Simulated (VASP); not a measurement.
# Mg2HO2 in VASP: a series of runs, part 3 of 3

VASP 6.6.1. The steps go on from the part before.

## (6) Single point, PBE+D3(BJ)

Contents of INCAR:

```
SYSTEM = Mg2HO2
  ALGO = Normal
  DIPOL = 0.5 0.5 0.227
  EDIFF = 1E-6
  ENCUT = 520
  GGA = PE
  GGA_COMPAT = .FALSE.
  IDIPOL = 3
  ISIF = 2
  ISMEAR = 0
  IVDW = 12
  LASPH = .TRUE.
  LCHARG = .FALSE.
  LDIPOL = .TRUE.
  LREAL = .FALSE.
  LWAVE = .FALSE.
  NBANDS = 28
  NELM = 120
  NELMDL = -8
  PREC = Accurate
  SIGMA = 0.05
```

Contents of KPOINTS:

```
k-points
0
G
  6 6 1
  0 0 0
```

Contents of POSCAR:

```
Mg2HO2
1.0
    6.5890342344      0.0000000000      0.0000000000
   -3.2945171172      5.7062710334      0.0000000000
    0.0000000000      0.0000000000     18.0000000000
Mg O H
4 4 2
Direct
    0.1666666667      0.3333333333      0.2222222222
    0.1666666667      0.8333333333      0.2222222222
    0.6666666667      0.3333333333      0.2222222222
    0.6666666667      0.8333333333      0.2222222222
    0.3333333333      0.1666666667      0.2222222222
    0.3333333333      0.6666666667      0.2222222222
    0.8333333333      0.1666666667      0.2222222222
    0.8333333333      0.6666666667      0.2222222222
    0.9510935760      0.9510897949      0.2472222222
    0.5489064240      0.5489102051      0.2472222222
```

Potentials or basis: VASP PAW PBE potentials, release 64 (Mg, O, H).

On the command line:

```sh
cat potpaw_PBE.64/Mg/POTCAR potpaw_PBE.64/O/POTCAR potpaw_PBE.64/H/POTCAR > POTCAR
mpirun -np 1 vasp_std > vasp.out
```

OUTCAR:

```text
SYSTEM = Mg2HO2
   EDIFF = 1E-6
   ENCUT = 520
   GGA = PE
   ISIF = 2
   ISMEAR = 0
   IVDW = 12
   LASPH = .TRUE.
   LREAL = .FALSE.
   NELM = 120
   NELMDL = -8
   PREC = Accurate
 IVDW          = 12

 ion  position               nearest neighbor table
   1  0.167  0.333  0.222-   5 1.90   7 1.90   6 1.90  10 2.23   9 2.23   3 3.29   3 3.29   2 3.29
                             2 3.29   4 3.29   4 3.29
   2  0.167  0.833  0.222-   6 1.90   8 1.90   5 1.90   9 1.98   4 3.29   4 3.29   1 3.29   1 3.29
                             3 3.29   3 3.29
   3  0.667  0.333  0.222-   7 1.90   5 1.90   8 1.90  10 1.98   1 3.29   1 3.29   4 3.29   4 3.29
                             2 3.29   2 3.29
   4  0.667  0.833  0.222-  10 1.69   9 1.69   8 1.90   6 1.90   7 1.90   2 3.29   2 3.29   1 3.29
                             3 3.29   3 3.29   1 3.29
   5  0.333  0.167  0.222-   1 1.90   3 1.90   2 1.90
   6  0.333  0.667  0.222-   2 1.90   4 1.90   1 1.90
   7  0.833  0.167  0.222-   3 1.90   1 1.90   4 1.90
   8  0.833  0.667  0.222-   4 1.90   2 1.90   3 1.90
   9  0.951  0.951  0.247-   4 1.69   2 1.98   1 2.23
  10  0.549  0.549  0.247-   4 1.69   3 1.98   1 2.23

  LATTYP: Found a hexagonal cell.
 ALAT       =     6.5890342344
 C/A-ratio  =     2.7318115766

  Lattice vectors:

 A1 = (   6.5890342344,   0.0000000000,   0.0000000000)
 A2 = (  -3.2945171172,   5.7062710334,   0.0000000000)
 A3 = (   0.0000000000,   0.0000000000,  18.0000000000)

Analysis of symmetry for initial positions (statically):
=====================================================================
 Subroutine PRICEL returns:
 Original cell was already a primitive cell.

 Routine SETGRP: Setting up the symmetry group for a
 hexagonal supercell.

 Subroutine GETGRP returns: Found  2 space group operations
 (whereof  1 operations were pure point group operations)
 out of a pool of 24 trial point group operations.

The static configuration has the point symmetry C_1 .
 The point group associated with its full space group is C_1h.

[... 152 lines left out ...]
 maximum number of plane-waves:     18271
 NGX is ok and might be reduce to    50
   NGX = 25   NGY = 25   NGZ = 67

 number of electron      34.0000008 magnetization

 dipolmoment           0.000000      0.000000      0.077844 electrons x Angstroem

 Free energy of the ion-electron system (eV)
  ---------------------------------------------------
  ext. energy  EPLUGINS =         0.00000000
  ---------------------------------------------------
  free energy    TOTEN  =       -44.58818905 eV

  energy without entropy =      -44.58690286  energy(sigma->0) =      -44.58754595

 E-fermi :  -2.0584     XC(G=0):  -2.2424

 val. band max:       -2.1068159716   @ k =   0.3333   0.3333   0.0000
 cond. band min:      -2.0169792946   @ k =   0.0000   0.0000   0.0000
 fundamental gap:      0.0898366771
 Fermi energy:        -2.0584320705

 k-point     1 :       0.0000    0.0000    0.0000
  band No.  band energies     occupation
      1     -21.3479      2.00000
      2     -20.2742      2.00000
      3     -20.0475      2.00000
      4     -19.8584      2.00000
      5      -9.5729      2.00000
      6      -8.9663      2.00000
[... 392 lines left out ...]
     27       2.6449      0.00000
     28       3.2200      0.00000

------------------------ aborting loop because EDIFF is reached ----------------------------------------

 vacuum level on the upper side and lower side of the slab       (xc-potential included)         0.056        -0.288

 Edisp (eV)   -0.76090

 E8    (eV) :    -0.3028

  FORCE on cell =-STRESS in cart. coord.  units (eV):
  Direction    XX          YY          ZZ          XY          YZ          ZX
  --------------------------------------------------------------------------------------
  -------------------------------------------------------------------------------------
  Total       7.79267     9.56820     0.58356     1.53765    -0.40893     0.70828
  in kB      18.44804    22.65135     1.38149     3.64017    -0.96807     1.67675
  external pressure =       14.16 kB  Pullay stress =        0.00 kB

 VOLUME and BASIS-vectors are now :
 -----------------------------------------------------------------------------
  energy-cutoff  :      520.00
  volume of cell :      676.78
      direct lattice vectors                 reciprocal lattice vectors
     6.589034234  0.000000000  0.000000000     0.151767310  0.087622897  0.000000000
    -3.294517117  5.706271033  0.000000000     0.000000000  0.175245794  0.000000000
     0.000000000  0.000000000 18.000000000     0.000000000  0.000000000  0.055555556

 POSITION                                       TOTAL-FORCE (eV/Angst)
 -----------------------------------------------------------------------------------
      0.00000      1.90209      4.00000         0.261372     -0.150903      0.187578
     -1.64726      4.75523      4.00000         0.740124      0.391336      0.065694
      3.29452      1.90209      4.00000         0.031155     -0.836634      0.065694
      1.64726      4.75523      4.00000        -1.683101      0.971739     -0.669650
      1.64726      0.95105      4.00000         0.153415     -0.088574     -0.286095
     -0.00000      3.80418      4.00000        -0.478198      0.123052     -0.269264
      4.94178      0.95105      4.00000        -0.345665      0.352606     -0.269264
      3.29452      3.80418      4.00000        -0.252826      0.145969     -0.381642
      3.13341      5.42718      4.45000         1.590517      0.937676      0.778475
      1.80837      3.13223      4.45000        -0.016793     -1.846267      0.778475
 -----------------------------------------------------------------------------------
    total drift:                               -0.017828     -0.030923     -0.002500

  FREE ENERGIE OF THE ION-ELECTRON SYSTEM (eV)
  ---------------------------------------------------
  free  energy   TOTEN  =       -45.3490918859 eV

  energy  without entropy=      -45.3478056959  energy(sigma->0) =      -45.34844879

 vacuum level on the upper side and lower side of the slab         1.127         0.774
```

Run time: 15 min. Hardware: 1 thread of Oxide Virtual Turin-like, shared host; peak memory 0.79 GiB.

Results:

```
Free energy                : -45.3491 eV
Largest force              : 2.056 eV/Å
Band gap on the k mesh     : 0.09 eV (least direct gap 0.23 eV)
Dispersion energy per atom : -0.076 eV
```

Forces in eV/Å, atoms in the order of the input:
```
Mg   0.261 -0.151  0.188
Mg   0.740  0.391  0.066
Mg   0.031 -0.837  0.066
Mg  -1.683  0.972 -0.670
O    0.153 -0.089 -0.286
O   -0.478  0.123 -0.269
O   -0.346  0.353 -0.269
O   -0.253  0.146 -0.382
H    1.591  0.938  0.778
H   -0.017 -1.846  0.778
```

Levels at points of the mesh, in eV from the valence-band top:
```csv
k point,band 15,band 16,band 17,band 18,band 19,band 20
"(0.00, 0.00, 0.00)",-3.06,-2.89,-1.31,0.09,1.86,2.49
"(0.50, 0.00, 0.00)",-3.22,-2.93,-0.10,0.13,2.53,2.67
"(0.50, 0.50, 0.00)",-3.07,-3.03,-0.26,0.48,2.09,2.83
```

## (7) The runs side by side

```tsv
cell	gap on the mesh (eV)	largest force (eV/Å)
as given, atomic positions A	3.43	0.03
as given, atomic positions B	3.38	4.58
as given, atomic positions C	3.45	4.66
as given, atomic positions D	0.28	1.02
as given, atomic positions E	0.09	2.06
```

Alike in all rows: task single point; level PBE+D3(BJ); potentials or basis VASP PAW PBE potentials, release 64 (Mg, O, H); no spin polarisation; k mesh 6 × 6 × 1; cutoff (eV) 520; smearing gaussian 0.05 eV.

Total energies depend on the potentials used, so only differences within one code and one set of settings carry meaning.
